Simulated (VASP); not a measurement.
# Zn4Te3O (P-43m) in VASP: single point with PBE

Aim: the single point of Zn4Te3O with PBE.

All numbers are computed with VASP 6.6.1; they aren't measurements. Logs are shortened: lines on timing, memory, paths and dates and some standing lists are left out, and cuts for length are marked.

### Step 1. The cell of the first run

It takes space group P-43m (No. 215, cubic). The conventional cell has a = 5.830 Å, b = 5.830 Å, c = 5.830 Å, α = 90.00°, β = 90.00°, γ = 90.00°. Zn (site symmetry 3m) has 1 O at 2.07 Å and 3 Te at 2.71 Å within 2.8 Å. Within 3.6 Å of Te (site symmetry -42m) lie 4 Zn at 2.71 Å. O (site symmetry -43m) has 4 Zn at 2.07 Å within 2.7 Å.

### Step 2. Single point, PBE

INCAR

```
SYSTEM = Zn4Te3O
PREC = Accurate ; ENCUT = 600
EDIFF = 1E-6 ; ISMEAR = 0
SIGMA = 0.15 ; LREAL = .FALSE.
LASPH = .TRUE. ; NELM = 120
ALGO = Normal ; ISIF = 2
LWAVE = .FALSE. ; LCHARG = .TRUE.
GGA = PE ; LELF = .TRUE.
LVHAR = .TRUE. ; NBANDS = 46
GGA_COMPAT = .FALSE.
```

KPOINTS

```
regular mesh
0
G
  2 2 2
  0 0 0
```

POSCAR

```
Zn4Te3O
1.0
    5.8301735247      0.0000000000      0.0000000000
    0.0000000000      5.8301735247      0.0000000000
    0.0000000000      0.0000000000      5.8301735247
Zn Te O
4 3 1
Direct
    0.2054366077      0.7945633923      0.7945633923
    0.7945633923      0.7945633923      0.2054366077
    0.7945633923      0.2054366077      0.7945633923
    0.2054366077      0.2054366077      0.2054366077
    0.5000000000      0.0000000000      0.5000000000
    0.0000000000      0.5000000000      0.5000000000
    0.5000000000      0.5000000000      0.0000000000
    0.0000000000      0.0000000000      0.0000000000
```

Potentials or basis: VASP PAW PBE potentials, release 64 (Zn, Te, O).

On the command line:

```sh
$ cat potpaw_PBE.64/Zn/POTCAR potpaw_PBE.64/Te/POTCAR potpaw_PBE.64/O/POTCAR > POTCAR
$ mpirun -np 1 vasp_std > vasp.out
```

OUTCAR:

```text
SYSTEM = Zn4Te3O
   PREC = Accurate
   ENCUT = 600
   EDIFF = 1E-6
   ISMEAR = 0
   LREAL = .FALSE.
   LASPH = .TRUE.
   NELM = 120
   ISIF = 2
   GGA = PE

 ion  position               nearest neighbor table
   1  0.205  0.795  0.795-   8 2.07   6 2.71   7 2.71   5 2.71
   2  0.795  0.795  0.205-   8 2.07   6 2.71   7 2.71   5 2.71
   3  0.795  0.205  0.795-   8 2.07   6 2.71   7 2.71   5 2.71
   4  0.205  0.205  0.205-   8 2.07   6 2.71   7 2.71   5 2.71
   5  0.500  0.000  0.500-   1 2.71   2 2.71   3 2.71   4 2.71
   6  0.000  0.500  0.500-   1 2.71   2 2.71   3 2.71   4 2.71
   7  0.500  0.500  0.000-   1 2.71   2 2.71   3 2.71   4 2.71
   8  0.000  0.000  0.000-   1 2.07   2 2.07   3 2.07   4 2.07

  LATTYP: Found a simple cubic cell.
 ALAT       =     5.8301735247

  Lattice vectors:

 A1 = (   5.8301735247,   0.0000000000,   0.0000000000)
 A2 = (   0.0000000000,   5.8301735247,   0.0000000000)
 A3 = (   0.0000000000,   0.0000000000,   5.8301735247)

Analysis of symmetry for initial positions (statically):
=====================================================================
 Subroutine PRICEL returns:
 Original cell was already a primitive cell.

 Routine SETGRP: Setting up the symmetry group for a
 simple cubic supercell.

 Subroutine GETGRP returns: Found 24 space group operations
 (whereof 24 operations were pure point group operations)
 out of a pool of 48 trial point group operations.

The static configuration has the point symmetry T_d .

Analysis of symmetry for dynamics (positions and initial velocities):
=====================================================================
 Subroutine PRICEL returns:
 Original cell was already a primitive cell.

 Routine SETGRP: Setting up the symmetry group for a
 simple cubic supercell.

 Subroutine GETGRP returns: Found 24 space group operations
 (whereof 24 operations were pure point group operations)
 out of a pool of 48 trial point group operations.

The dynamic configuration has the point symmetry T_d .

 Subroutine INISYM returns: Found 24 space group operations
 (whereof 24 operations are pure point group operations),
 and found     1 'primitive' translations

----------------------------------------------------------------------------------------

                                     Primitive cell

  volume of cell :     198.1730

  direct lattice vectors                    reciprocal lattice vectors
     5.830173525  0.000000000  0.000000000     0.171521481  0.000000000  0.000000000
     0.000000000  5.830173525  0.000000000     0.000000000  0.171521481  0.000000000
     0.000000000  0.000000000  5.830173525     0.000000000  0.000000000  0.171521481

  length of vectors
     5.830173525  5.830173525  5.830173525     0.171521481  0.171521481  0.171521481

  position of ions in fractional coordinates (direct lattice)
     0.205436608  0.794563392  0.794563392
     0.794563392  0.794563392  0.205436608
     0.794563392  0.205436608  0.794563392
     0.205436608  0.205436608  0.205436608
     0.500000000  0.000000000  0.500000000
     0.000000000  0.500000000  0.500000000
     0.500000000  0.500000000  0.000000000
     0.000000000  0.000000000  0.000000000

  ion indices of the primitive-cell ions
   primitive index   ion index
                 1           1
                 2           2
                 3           3
                 4           4
                 5           5
                 6           6
                 7           7
                 8           8

----------------------------------------------------------------------------------------

 KPOINTS: regular mesh

Automatic generation of k-mesh.
 Grid dimensions read from file:
 generate k-points for:    2    2    2

 Generating k-lattice:

  Cartesian coordinates                     Fractional coordinates (reciprocal lattice)
     0.085760741  0.000000000  0.000000000     0.500000000  0.000000000  0.000000000
     0.000000000  0.085760741  0.000000000     0.000000000  0.500000000  0.000000000
     0.000000000  0.000000000  0.085760741     0.000000000  0.000000000  0.500000000

  Length of vectors
     0.085760741  0.085760741  0.085760741

  Shift w.r.t. Gamma in fractional coordinates (k-lattice)
     0.000000000  0.000000000  0.000000000

 Subroutine IBZKPT returns following result:
 ===========================================

 Found      4 irreducible k-points:

 Following reciprocal coordinates:
            Coordinates               Weight
  0.000000  0.000000  0.000000      1.000000
  0.500000  0.000000  0.000000      3.000000
  0.500000  0.500000  0.000000      3.000000
  0.500000  0.500000  0.500000      1.000000
   k-points           NKPTS =      4   k-points in BZ     NKDIM =      4   number of bands    NBANDS=     46
   number of dos      NEDOS =    301   number of ions     NIONS =      8
   total plane-waves  NPLWV = 110592
   dimension x,y,z NGX =    48 NGY =   48 NGZ =   48
   dimension x,y,z NGXF=    96 NGYF=   96 NGZF=   96
   ions per type =               4   3   1
   NGX,Y,Z   is equivalent  to a cutoff of  13.69, 13.69, 13.69 a.u.
   NGXF,Y,Z  is equivalent  to a cutoff of  27.37, 27.37, 27.37 a.u.
 SYSTEM =  Zn4Te3O
   PREC   = accura    normal or accurate (medium, high low for compatibility)
   ISTART =      0    job   : 0-new  1-cont  2-samecut
   ICHARG =      2    charge: 1-file 2-atom 10-const
   ISPIN  =      1    spin polarized calculation?
   LNONCOLLINEAR =      F non collinear calculations
   LSORBIT =      F    spin-orbit coupling
   LASPH  =      T    aspherical Exc in radial PAW
   ENCUT  =  600.0 eV  44.10 Ry    6.64 a.u.  11.64 11.64 11.64*2*pi/ulx,y,z
   NELM   =    120;   NELMIN=  2; NELMDL= -5     # of ELM steps
   EDIFF  = 0.1E-05   stopping-criterion for ELM
   LREAL  =      F    real-space projection
   EDIFFG = 0.1E-04   stopping-criterion for IOM
   NSW    =      0    number of steps for IOM
   IBRION =     -1    ionic relax: 0-MD 1-quasi-New 2-CG
   NFREE  =      0    steps in history (QN), initial steepest desc. (CG)
   ISIF   =      2    stress and relaxation
   ISYM   =      2    0-nonsym 1-usesym 2-fastsym
   POTIM  = 0.5000    time-step for ionic-motion
   TEBEG  =    0.0;   TEEND  =   0.0 temperature during run
   PSTRESS=    0.0 pullay stress
   NELECT =      72.0000    total number of electrons
   NUPDOWN=      -1.0000    fix difference up-down
   EMIN   =  10.00;   EMAX   =-10.00  energy-range for DOS
   EFERMI =   0.00;   METHOD = LEGACY
   ISMEAR =     0;   SIGMA  =   0.15  broadening in eV -4-tet -1-fermi 0-gaus
   EFERMI_NEDOS =   21; number of points for ismear=-14 and -15
   IALGO  =     38    algorithm
   IMIX   =      4    mixing-type and parameters
     AMIX     =   0.40;   BMIX     =  1.00
     AMIX_MAG =   1.60;   BMIX_MAG =  1.00
  volume/ion in A,a.u.               =      24.77       167.17
  Fermi-wavevector in a.u.,A,eV,Ry     =   1.168165  2.207512 18.566638  1.364609
  Thomas-Fermi vector in A             =   2.304655
   LORBIT       =      0    0 simple, 1 ext, 2 COOP (PROOUT), +10 PAW based schemes
   GGA     = PE    functional components
   LHFCALC =     F    Hartree Fock is set to
   AEXX    =    0.0000 exact exchange contribution
   IVDW    =     0    specifies the selected vdW correction
   LEPSILON=     F    determine dielectric tensor
   LRPA    =     F    only Hartree local field effects (RPA)
 non-spin polarized calculation
 Gauss-broadening in eV      SIGMA  =   0.15
  energy-cutoff  :      600.00
  volume of cell :      198.17
 maximum number of plane-waves:      6704
 NGX is ok and might be reduce to    48

 number of electron      72.0000010 magnetization

 Free energy of the ion-electron system (eV)
  ---------------------------------------------------
  ext. energy  EPLUGINS =         0.00000000
  ---------------------------------------------------
  free energy    TOTEN  =       -22.79143469 eV

  energy without entropy =      -22.72480620  energy(sigma->0) =      -22.75812044

 E-fermi :   3.0583     XC(G=0):  -9.1995

 val. band max:        3.0132918251   @ k =   0.5000   0.5000   0.5000
 cond. band min:       4.7152669993   @ k =   0.5000   0.5000   0.0000
 fundamental gap:      1.7019751743
 Fermi energy:         3.0583221480

 k-point     1 :       0.0000    0.0000    0.0000
  band No.  band energies     occupation
      1     -15.4030      2.00000
      2      -8.4817      2.00000
      3      -7.3223      2.00000
      4      -7.3223      2.00000
      5      -4.0862      2.00000
      6      -4.0862      2.00000
[... 38 lines left out ...]
     45       8.4588      0.00000
     46       8.4588      0.00000

 k-point     2 :       0.5000    0.0000    0.0000
  band No.  band energies     occupation
      1     -15.4011      2.00000
      2      -8.1447      2.00000
      3      -7.7767      2.00000
      4      -7.3136      2.00000
      5      -4.0855      2.00000
      6      -4.0434      2.00000
[... 38 lines left out ...]
     45       8.7062      0.00000
     46       9.2795      0.00000

 k-point     3 :       0.5000    0.5000    0.0000
  band No.  band energies     occupation
      1     -15.3996      2.00000
      2      -7.7492      2.00000
      3      -7.7492      2.00000
      4      -7.7391      2.00000
      5      -4.0436      2.00000
      6      -4.0436      2.00000
[... 38 lines left out ...]
     45       9.1787      0.00000
     46       9.4708      0.00000

 k-point     4 :       0.5000    0.5000    0.5000
  band No.  band energies     occupation
      1     -15.3985      2.00000
      2      -7.7067      2.00000
      3      -7.7067      2.00000
      4      -7.7067      2.00000
      5      -4.0112      2.00000
      6      -4.0112      2.00000
[... 38 lines left out ...]
     45       8.8464      0.00000
     46       9.1251      0.00000

------------------------ aborting loop because EDIFF is reached ----------------------------------------

  FORCE on cell =-STRESS in cart. coord.  units (eV):
  Direction    XX          YY          ZZ          XY          YZ          ZX
  --------------------------------------------------------------------------------------
  -------------------------------------------------------------------------------------
  Total       -0.5239361     -0.5239361     -0.5239361      0.0000000     -0.0000000      0.0000000
  in kB       -4.2358876     -4.2358876     -4.2358876      0.0000000     -0.0000000      0.0000000
  external PRESSURE =      -4.2358876 kB  Pullay stress =       0.0000000 kB

 VOLUME and BASIS-vectors are now :
 -----------------------------------------------------------------------------
  energy-cutoff  :      600.00
  volume of cell :      198.17
      direct lattice vectors                 reciprocal lattice vectors
     5.830173525  0.000000000  0.000000000     0.171521481  0.000000000  0.000000000
     0.000000000  5.830173525  0.000000000     0.000000000  0.171521481  0.000000000
     0.000000000  0.000000000  5.830173525     0.000000000  0.000000000  0.171521481

 POSITION                                       TOTAL-FORCE (eV/Angst)
 -----------------------------------------------------------------------------------
      1.19773      4.63244      4.63244         0.056203     -0.056203     -0.056203
      4.63244      4.63244      1.19773        -0.056203     -0.056203      0.056203
      4.63244      1.19773      4.63244        -0.056203      0.056203     -0.056203
      1.19773      1.19773      1.19773         0.056203      0.056203      0.056203
      2.91509      0.00000      2.91509        -0.000000      0.000000     -0.000000
      0.00000      2.91509      2.91509        -0.000000      0.000000     -0.000000
      2.91509      2.91509      0.00000        -0.000000      0.000000     -0.000000
      0.00000      0.00000      0.00000        -0.000000      0.000000     -0.000000
 -----------------------------------------------------------------------------------
    total drift:                                0.000000      0.000000     -0.000000

  FREE ENERGIE OF THE ION-ELECTRON SYSTEM (eV)
  ---------------------------------------------------
  free  energy   TOTEN  =       -22.7914346866 eV

  energy  without entropy=      -22.7248062022  energy(sigma->0) =      -22.75812044
```

It took 71 s on 1 thread of Intel Xeon 8481C, shared host; peak memory 0.34 GiB.

What came out:

* Free energy: -22.7914 eV
* Pressure: -0.4 GPa
* Largest force: 0.097 eV/Å
* Band gap on the k mesh: zero (bands 36 and 37 overlap by 0.04 eV)

Forces on the atoms (eV/Å):
```
Zn   0.056 -0.056 -0.056
Zn  -0.056 -0.056  0.056
Zn  -0.056  0.056 -0.056
Zn   0.056  0.056  0.056
Te   0.000  0.000  0.000
Te   0.000  0.000  0.000
Te   0.000  0.000  0.000
O    0.000  0.000  0.000
```

Levels at points of the mesh, in eV from the Fermi level:
```
           k point  band 33  band 34  band 35  band 36  band 37  band 38  band 39  band 40
(0.00, 0.00, 0.00)    -1.89    -0.41    -0.08    -0.08    -0.08     2.07     2.07     2.59
(0.50, 0.00, 0.00)    -2.01    -2.00    -0.70    -0.70     1.89     2.43     3.08     3.48
(0.50, 0.50, 0.00)    -1.97    -1.97    -0.71    -0.08     1.66     2.09     3.78     3.78
(0.50, 0.50, 0.50)    -0.56    -0.56    -0.46    -0.05    -0.05     2.59     2.59     2.59
```

Caveat: the k points lie up to 0.54 Å⁻¹ apart; semilocal functionals underestimate gaps, and a narrow one can read as zero; spin-orbit coupling is left out, which moves the levels of the heavy elements.

The gap in the log of VASP goes by the Fermi energy; the results here count the filled bands.